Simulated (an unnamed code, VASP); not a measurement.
# RbCl in VASP and in the unnamed code

```
Rb Cl
1.0
     0.00000    3.25203    3.25203
     3.25203    0.00000    3.25203
     3.25203    3.25203    0.00000
Rb Cl
1 1
Cartesian
  0.0000 0.0000 0.0000
  3.2520 3.2520 3.2520
```

Change from the starting cell: volume scaled by 0.98.

Alike in both runs: task single point; functional PBE; k mesh 6 × 6 × 6; occupations fermi-dirac, width 0.03 eV; no spin polarisation.

```csv
,VASP,unnamed code
version,VASP 6.6.1,unnamed code
potentials or method,"VASP PAW PBE potentials, release 64 (Rb_sv, Cl), cutoff 500 eV","all-electron LAPW, scalar-relativistic"
```

```tsv
	VASP	unnamed code	unnamed code less VASP
gap on the k mesh at the Fermi level (eV)	5.11	5.12	+0.003
pressure (GPa)	1.6	1.6	0.00
```

The unnamed code ran all-electron here, and VASP with PAW potentials.
